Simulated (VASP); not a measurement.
# Ge in VASP: single point with PBEsol+D3(BJ)

Aim: the single point of Ge with PBEsol+D3(BJ).

Program: VASP 6.6.1. These are calculated values, not measurements. Logs are shortened: lines on timing, memory, paths and dates and some standing lists are left out, and cuts for length are marked.

### Step 1. The cell of the first run

The cell holds a sheet with vacuum, 2 atoms: a = 3.974 Å, b = 3.974 Å, c = 25.160 Å, α = 90.00°, β = 90.00°, γ = 120.00°.

### Step 2. Single point, PBEsol+D3(BJ)

File INCAR:

```
  PREC = Accurate
  ENCUT = 410
  EDIFF = 1E-6
  ISMEAR = 0
  SIGMA = 0.03
  LREAL = F
  LASPH = T
  NELM = 120
  ALGO = Normal
  ISIF = 2
  LWAVE = F
  LCHARG = T
  LDIPOL = T
  IDIPOL = 3
  DIPOL = 0.5 0.5 0.292
  GGA = PS
  IVDW = 12
  LELF = T
  LVHAR = T
  LVACPOTAV = T
  NBANDS = 21
  GGA_COMPAT = F
  NELMDL = -8
```

File KPOINTS:

```
regular mesh
0
Gamma
  12 12 1
```

File POSCAR:

```
Ge
1.0
    3.9740208740      0.0000000000      0.0000000000
   -1.9870104370      3.4416030320      0.0000000000
    0.0000000000      0.0000000000     25.1599999975
Ge
2
Direct
    0.3333333333      0.6666666667      0.2785600953
    0.6666666667      0.3333333333      0.3049057235
```

Potentials or basis: VASP PAW PBE potentials, release 64 (Ge_d).

Run with:

```console
cat potpaw_PBE.64/Ge_d/POTCAR > POTCAR
mpirun -np 1 vasp_std > vasp.out
```

OUTCAR:

```text
PREC = Accurate
   ENCUT = 410
   EDIFF = 1E-6
   ISMEAR = 0
   LREAL = F
   LASPH = T
   NELM = 120
   ISIF = 2
   GGA = PS
   IVDW = 12
   NELMDL = -8
 IVDW          = 12

 ion  position               nearest neighbor table
   1  0.333  0.667  0.279-   2 2.39   2 2.39   2 2.39
   2  0.667  0.333  0.305-   1 2.39   1 2.39   1 2.39

  LATTYP: Found a hexagonal cell.
 ALAT       =     3.9740208740
 C/A-ratio  =     6.3311192355

  Lattice vectors:

 A1 = (   3.9740208740,   0.0000000000,   0.0000000000)
 A2 = (  -1.9870104370,   3.4416030320,   0.0000000000)
 A3 = (   0.0000000000,   0.0000000000,  25.1599999975)

Analysis of symmetry for initial positions (statically):
=====================================================================
 Subroutine PRICEL returns:
 Original cell was already a primitive cell.

 Routine SETGRP: Setting up the symmetry group for a
 hexagonal supercell.

 Subroutine GETGRP returns: Found 12 space group operations
 (whereof  6 operations were pure point group operations)
 out of a pool of 24 trial point group operations.

The static configuration has the point symmetry C_3v.
 The point group associated with its full space group is D_3d.

Analysis of symmetry for dynamics (positions and initial velocities):
=====================================================================
 Subroutine PRICEL returns:
 Original cell was already a primitive cell.

 Routine SETGRP: Setting up the symmetry group for a
 hexagonal supercell.

 Subroutine GETGRP returns: Found 12 space group operations
 (whereof  6 operations were pure point group operations)
 out of a pool of 24 trial point group operations.

The dynamic configuration has the point symmetry C_3v.
 The point group associated with its full space group is D_3d.

 Subroutine INISYM returns: Found 12 space group operations
 (whereof  6 operations are pure point group operations),
 and found     1 'primitive' translations

----------------------------------------------------------------------------------------

                                     Primitive cell

  volume of cell :     344.1134

  direct lattice vectors                    reciprocal lattice vectors
     3.974020874  0.000000000  0.000000000     0.251634310  0.145281137  0.000000000
    -1.987010437  3.441603032  0.000000000     0.000000000  0.290562273  0.000000000
     0.000000000  0.000000000 25.159999998     0.000000000  0.000000000  0.039745628

  length of vectors
     3.974020874  3.974020874 25.159999998     0.290562273  0.290562273  0.039745628

  position of ions in fractional coordinates (direct lattice)
     0.333333333  0.666666667  0.278560095
     0.666666667  0.333333333  0.304905723

  ion indices of the primitive-cell ions
   primitive index   ion index
                 1           1
                 2           2

----------------------------------------------------------------------------------------

 KPOINTS: regular mesh

Automatic generation of k-mesh.
 Grid dimensions read from file:
 generate k-points for:   12   12    1

 Generating k-lattice:

  Cartesian coordinates                     Fractional coordinates (reciprocal lattice)
     0.020969526  0.012106761  0.000000000     0.083333333  0.000000000  0.000000000
     0.000000000  0.024213523  0.000000000     0.000000000  0.083333333  0.000000000
     0.000000000  0.000000000  0.039745628     0.000000000  0.000000000  1.000000000

  Length of vectors
     0.024213523  0.024213523  0.039745628

  Shift w.r.t. Gamma in fractional coordinates (k-lattice)
     0.000000000  0.000000000  0.000000000

 Subroutine IBZKPT returns following result:
 ===========================================

 Found     19 irreducible k-points:

 Following reciprocal coordinates:
            Coordinates               Weight
  0.000000  0.000000  0.000000      1.000000
  0.083333  0.000000  0.000000      6.000000
  0.166667 -0.000000  0.000000      6.000000
  0.250000  0.000000  0.000000      6.000000
  0.333333  0.000000  0.000000      6.000000
  0.416667 -0.000000  0.000000      6.000000
[... 11 lines left out ...]
  0.333333  0.250000  0.000000     12.000000
  0.333333  0.333333  0.000000      2.000000
   k-points           NKPTS =     19   k-points in BZ     NKDIM =     19   number of bands    NBANDS=     21
   number of dos      NEDOS =    301   number of ions     NIONS =      2
   total plane-waves  NPLWV = 131712
   dimension x,y,z NGX =    28 NGY =   28 NGZ =  168
   dimension x,y,z NGXF=    56 NGYF=   56 NGZF=  336
   ions per type =               2
   NGX,Y,Z   is equivalent  to a cutoff of  11.71, 11.71, 11.10 a.u.
   NGXF,Y,Z  is equivalent  to a cutoff of  23.43, 23.43, 22.20 a.u.
 SYSTEM =  unknown system
   PREC   = accura    normal or accurate (medium, high low for compatibility)
   ISTART =      0    job   : 0-new  1-cont  2-samecut
   ICHARG =      2    charge: 1-file 2-atom 10-const
   ISPIN  =      1    spin polarized calculation?
   LNONCOLLINEAR =      F non collinear calculations
   LSORBIT =      F    spin-orbit coupling
   LASPH  =      T    aspherical Exc in radial PAW
   ENCUT  =  410.0 eV  30.13 Ry    5.49 a.u.   6.56  6.56 41.54*2*pi/ulx,y,z
   NELM   =    120;   NELMIN=  2; NELMDL= -8     # of ELM steps
   EDIFF  = 0.1E-05   stopping-criterion for ELM
   LREAL  =      F    real-space projection
   EDIFFG = 0.1E-04   stopping-criterion for IOM
   NSW    =      0    number of steps for IOM
   IBRION =     -1    ionic relax: 0-MD 1-quasi-New 2-CG
   NFREE  =      0    steps in history (QN), initial steepest desc. (CG)
   ISIF   =      2    stress and relaxation
   ISYM   =      2    0-nonsym 1-usesym 2-fastsym
   POTIM  = 0.5000    time-step for ionic-motion
   TEBEG  =    0.0;   TEEND  =   0.0 temperature during run
   PSTRESS=    0.0 pullay stress
   NELECT =      28.0000    total number of electrons
   NUPDOWN=      -1.0000    fix difference up-down
   EMIN   =  10.00;   EMAX   =-10.00  energy-range for DOS
   EFERMI =   0.00;   METHOD = LEGACY
   ISMEAR =     0;   SIGMA  =   0.03  broadening in eV -4-tet -1-fermi 0-gaus
   EFERMI_NEDOS =   21; number of points for ismear=-14 and -15
   IALGO  =     38    algorithm
   IMIX   =      4    mixing-type and parameters
     AMIX     =   0.40;   BMIX     =  1.00
     AMIX_MAG =   1.60;   BMIX_MAG =  1.00
  volume/ion in A,a.u.               =     172.06      1161.10
  Fermi-wavevector in a.u.,A,eV,Ry     =   0.709404  1.340579  6.847188  0.503254
  Thomas-Fermi vector in A             =   1.795977
   LORBIT       =      0    0 simple, 1 ext, 2 COOP (PROOUT), +10 PAW based schemes
   GGA     = PS    functional components
   LHFCALC =     F    Hartree Fock is set to
   AEXX    =    0.0000 exact exchange contribution
   IVDW    =    12    specifies the selected vdW correction
   LEPSILON=     F    determine dielectric tensor
   LRPA    =     F    only Hartree local field effects (RPA)
 non-spin polarized calculation
 Gauss-broadening in eV      SIGMA  =   0.03
  energy-cutoff  :      410.00
  volume of cell :      344.11
 maximum number of plane-waves:      6563
 NGX is ok and might be reduce to    28

 dipolmoment           0.000000      0.000000     -0.000002 electrons x Angstroem

 number of electron      27.9999950 magnetization

 dipolmoment           0.000000      0.000000      0.000000 electrons x Angstroem

 Free energy of the ion-electron system (eV)
  ---------------------------------------------------
  ext. energy  EPLUGINS =         0.00000000
  ---------------------------------------------------
  free energy    TOTEN  =        -8.73783920 eV

  energy without entropy =       -8.73736904  energy(sigma->0) =       -8.73760412

 E-fermi :  -3.3350     XC(G=0):  -1.8520

 val. band max:       -3.3350498718   @ k =   0.3333   0.3333   0.0000
 cond. band min:      -3.3350490784   @ k =   0.3333   0.3333   0.0000
 fundamental gap:      0.0000007934
 Fermi energy:        -3.3350494750

 k-point     1 :       0.0000    0.0000    0.0000
  band No.  band energies     occupation
      1     -27.8103      2.00000
      2     -27.8103      2.00000
      3     -27.7537      2.00000
      4     -27.7537      2.00000
      5     -27.7471      2.00000
      6     -27.6646      2.00000
[... 13 lines left out ...]
     20       1.1916      0.00000
     21       1.7139      0.00000

 k-point     2 :       0.0833    0.0000    0.0000
  band No.  band energies     occupation
      1     -27.8148      2.00000
      2     -27.8140      2.00000
      3     -27.7605      2.00000
      4     -27.7487      2.00000
      5     -27.7371      2.00000
      6     -27.6602      2.00000
[... 13 lines left out ...]
     20       1.2747      0.00000
     21       1.7546      0.00000

 k-point     3 :       0.1667   -0.0000    0.0000
  band No.  band energies     occupation
      1     -27.8234      2.00000
      2     -27.8215      2.00000
      3     -27.7698      2.00000
      4     -27.7379      2.00000
      5     -27.7234      2.00000
      6     -27.6481      2.00000
[... 13 lines left out ...]
     20       1.7124      0.00000
     21       1.9017      0.00000
[... 337 lines left out ...]
 k-point    18 :       0.3333    0.2500    0.0000
  band No.  band energies     occupation
      1     -27.8624      2.00000
      2     -27.8162      2.00000
      3     -27.8094      2.00000
      4     -27.7081      2.00000
      5     -27.6571      2.00000
      6     -27.6337      2.00000
[... 13 lines left out ...]
     20       3.9499      0.00000
     21       4.3066      0.00000

 k-point    19 :       0.3333    0.3333    0.0000
  band No.  band energies     occupation
      1     -27.8657      2.00000
      2     -27.8128      2.00000
      3     -27.8128      2.00000
      4     -27.7054      2.00000
      5     -27.6383      2.00000
      6     -27.6383      2.00000
[... 13 lines left out ...]
     20       3.6691      0.00000
     21       3.8314      0.00000

------------------------ aborting loop because EDIFF is reached ----------------------------------------

 Edisp (eV)   -0.24752

 E8    (eV) :    -0.1716

  FORCE on cell =-STRESS in cart. coord.  units (eV):
  Direction    XX          YY          ZZ          XY          YZ          ZX
  --------------------------------------------------------------------------------------
  -------------------------------------------------------------------------------------
  Total      -0.13686    -0.13686    -0.12043     0.00000    -0.00000     0.00000
  in kB      -0.63721    -0.63721    -0.56074     0.00000    -0.00000     0.00000
  external pressure =       -0.61 kB  Pullay stress =        0.00 kB

 VOLUME and BASIS-vectors are now :
 -----------------------------------------------------------------------------
  energy-cutoff  :      410.00
  volume of cell :      344.11
      direct lattice vectors                 reciprocal lattice vectors
     3.974020874  0.000000000  0.000000000     0.251634310  0.145281137  0.000000000
    -1.987010437  3.441603032  0.000000000     0.000000000  0.290562273  0.000000000
     0.000000000  0.000000000 25.159999998     0.000000000  0.000000000  0.039745628

 POSITION                                       TOTAL-FORCE (eV/Angst)
 -----------------------------------------------------------------------------------
     -0.00000      2.29440      7.00857         0.000000     -0.000000      0.010024
      1.98701      1.14720      7.67143        -0.000000      0.000000     -0.010024
 -----------------------------------------------------------------------------------
    total drift:                                0.000000      0.000000     -0.000059

  FREE ENERGIE OF THE ION-ELECTRON SYSTEM (eV)
  ---------------------------------------------------
  free  energy   TOTEN  =        -8.9853631206 eV

  energy  without entropy=       -8.9848929626  energy(sigma->0) =       -8.98512804

 vacuum level on the upper side and lower side of the slab         1.197         1.197
```

Run time: 3.4 min. Hardware: 1 thread of Intel Xeon 8481C, shared host; peak memory 0.38 GiB.

Results:

* Free energy: -8.9854 eV
* Largest force: 0.010 eV/Å
* Band gap on the k mesh: zero (filled and empty bands touch)
* Dispersion energy per atom: -0.124 eV

Forces in eV/Å, atoms in the order of the input:
```
Ge   0.000  0.000  0.010
Ge   0.000  0.000 -0.010
```

Caveat: the PAW data sets were made with another functional, which shifts forces and pressure a little.
